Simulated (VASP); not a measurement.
ScGa2AsP2: single point with PBE

The system is ScGa2AsP2.

```
CELL_PARAMETERS angstrom
4.92747 0.00000 0.00000
0.00000 4.92747 0.00000
0.00000 0.00000 5.36400
ATOMIC_POSITIONS crystal
Sc 0.00000 0.00000 0.00000
Ga 0.00000 0.00000 0.50000
Ga 0.50000 0.50000 0.00000
P 0.00000 0.50000 0.50000
P 0.50000 0.00000 0.50000
As 0.50000 0.50000 0.50000
```

The cell was generated, and may not be a known phase.

| Quantity | Value |
| --- | --- |
| Program | VASP 6.6.1 |
| Task | single point |
| Functional | PBE |
| Potentials or basis | VASP PAW PBE potentials, release 64 (Sc_sv, Ga_d, P, As) |
| Cutoff | 520 eV |
| k mesh | 8 × 8 × 8 |
| Occupations | gaussian, width 0.1 eV |
| Spin | no spin polarisation |
| Dipole correction | no |
| Further INCAR settings | ALGO = Normal; EDIFF = 1e-06; NBANDS = 35 |

| Item | Value |
| --- | --- |
| Pressure | 0.1 GPa |
| Band gap on the k mesh | zero (bands 26 and 27 overlap by 0.87 eV) |

Levels at points of the mesh, in eV from the Fermi level:
| k point | band 22 | band 23 | band 24 | band 25 | band 26 | band 27 | band 28 | band 29 | band 30 | band 31 |
| --- | --- | --- | --- | --- | --- | --- | --- | --- | --- | --- |
| (0.00, 0.00, 0.00) | -2.50 | -2.50 | -2.49 | -0.77 | -0.60 | 0.52 | 0.68 | 0.68 | 0.80 | 1.78 |
| (0.50, 0.00, 0.00) | -4.15 | -2.67 | -1.28 | -0.44 | -0.43 | -0.12 | 0.19 | 0.80 | 1.35 | 1.88 |
| (0.50, 0.50, 0.00) | -2.21 | -0.56 | -0.23 | -0.23 | -0.14 | 0.02 | 0.47 | 0.47 | 0.82 | 0.91 |
| (0.00, 0.00, 0.50) | -2.59 | -2.59 | -1.92 | -1.65 | 0.29 | 0.41 | 0.41 | 0.69 | 0.90 | 1.56 |
| (0.50, 0.00, 0.50) | -4.18 | -1.13 | -0.77 | -0.33 | -0.31 | -0.13 | 0.90 | 1.01 | 1.20 | 1.56 |
| (0.50, 0.50, 0.50) | -2.17 | -0.54 | 0.22 | 0.23 | 0.23 | 0.73 | 1.07 | 1.08 | 1.08 | 1.17 |

Run time: 2.7 min on 1 thread of Intel(R) Xeon(R) 6975P-C (Granite Rapids), on a shared host, peak memory 0.5 GiB.
